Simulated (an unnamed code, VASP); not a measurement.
## One calculation of FeNi3, two programs

```
CELL_PARAMETERS angstrom
3.54500 0.00000 0.00000
0.00000 3.54500 0.00000
0.00000 0.00000 3.54500
ATOMIC_POSITIONS crystal
Ni 0.50000 0.50000 0.00000
Ni 0.50000 0.00000 0.50000
Ni 0.00000 0.50000 0.50000
Fe 0.00000 0.00000 0.00000
```

Alike in both runs: task single point; functional PBE; k mesh 8 × 8 × 8; occupations fermi-dirac, width 0.05 eV; collinear spin.

|  | VASP | unnamed code |
| --- | --- | --- |
| version | VASP 6.6.1 | unnamed code |
| potentials or method | VASP PAW PBE potentials, release 64 (Ni_sv_GW, Fe_sv) | unnamed-code PAW |
| plane-wave cutoff (eV) | 690 | 420 |
| valence electrons in the cell | 70 | 70 |

|  | VASP | unnamed code | unnamed code less VASP |
| --- | --- | --- | --- |
| gap on the k mesh at the Fermi level (eV) | none | none | - |
| pressure (GPa) | -1.2 | 0.1 | +1.27 |
| net moment per atom (μB) | 1.22 | 1.22 | 0.000 |
| size of the moment on the site where the two differ most (μB) | 2.84 | 2.93 | +0.090 |

Site moments also hang on the region over which each program counts them. A gap of «none» marks a metal or a gap that the smearing closes. With one functional, cell and mesh, what is left measures potentials, basis and numerics.

How long it took:

|  | VASP | unnamed code |
| --- | --- | --- |
| wall time | not given | 11 s |
| run on | 1 core | 2 threads |
| processor | Intel Xeon Platinum 8259CL (Skylake/Cascade Lake) | Arm Neoverse V1 |
| launch command | `mpirun -np 1 vasp_std > vasp.out` | `dft run input.yaml --threads 2 --pin off --max-ram 5120MiB --backend cpu --events-out ev --progress --plain --runs-dir out` |

Each time is that of a single run on a shared host, so it is rough. A run may also have computed things that aren't shown. The unnamed code was a development build.
